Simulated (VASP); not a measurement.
## NiO2: single point with PBEsol

The system is NiO2.

```
CELL_PARAMETERS angstrom
2.82213 0.00000 0.00000
-1.41106 2.44404 0.00000
0.00000 0.00000 4.83910
ATOMIC_POSITIONS crystal
Ni 0.00000 0.00000 0.50000
O 0.66667 0.33333 0.70023
O 0.33333 0.66667 0.29977
```

This cell differs from its parent crystal: atoms shifted along a free coordinate, c/a of the conventional cell at fixed volume 1.7147.

```yaml
Program: VASP 6.6.1
Task: single point
Functional: PBEsol
Potentials_or_basis: VASP PAW PBE potentials, release 64 (Ni_sv_GW, O)
Cutoff: 700 eV
k_mesh: 12 × 12 × 6
Occupations: gaussian, width 0.05 eV
Spin: no spin polarisation
Dipole_correction: no
Further_INCAR_settings: ALGO = Normal; EDIFF = 1e-06; NBANDS = 22
```

```
Pressure               : -9.5 GPa
Largest force          : 0.902 eV/Å
Band gap on the k mesh : 0.93 eV (least direct gap 1.12 eV)
```

Forces on the atoms (eV/Å):
```
Ni   0.000  0.000  0.000
O    0.000  0.000 -0.902
O    0.000  0.000  0.902
```

Stress tensor (GPa, compression positive):
```
-9.97  0.00  0.00
 0.00 -9.97  0.00
 0.00  0.00 -8.70
```

Levels at points of the mesh, in eV from the valence-band top:
```csv
k point,band 11,band 12,band 13,band 14,band 15,band 16,band 17,band 18,band 19,band 20
"(0.00, 0.00, 0.00)",-1.98,-1.01,-1.01,-0.81,-0.36,2.13,2.13,7.29,10.78,13.88
"(0.50, 0.00, 0.00)",-2.61,-2.02,-1.59,-1.56,-0.94,1.54,2.06,12.09,12.98,13.69
"(0.00, 0.00, 0.50)",-1.99,-1.83,-1.03,-1.03,-0.12,2.16,2.16,9.19,9.51,13.39
"(0.50, 0.00, 0.50)",-2.55,-1.59,-1.58,-1.58,-1.00,1.54,2.01,11.54,12.44,14.42
```

Wall time 110 s on 1 thread of Intel(R) Xeon(R) Platinum 8488C (Sapphire Rapids), on a shared host, peak memory 0.26 GiB.

Caveat: the cell stands under tension; the PAW data sets were made with another functional, which shifts forces and pressure a little; the run has no spin polarisation. A k mesh can miss the band edges.
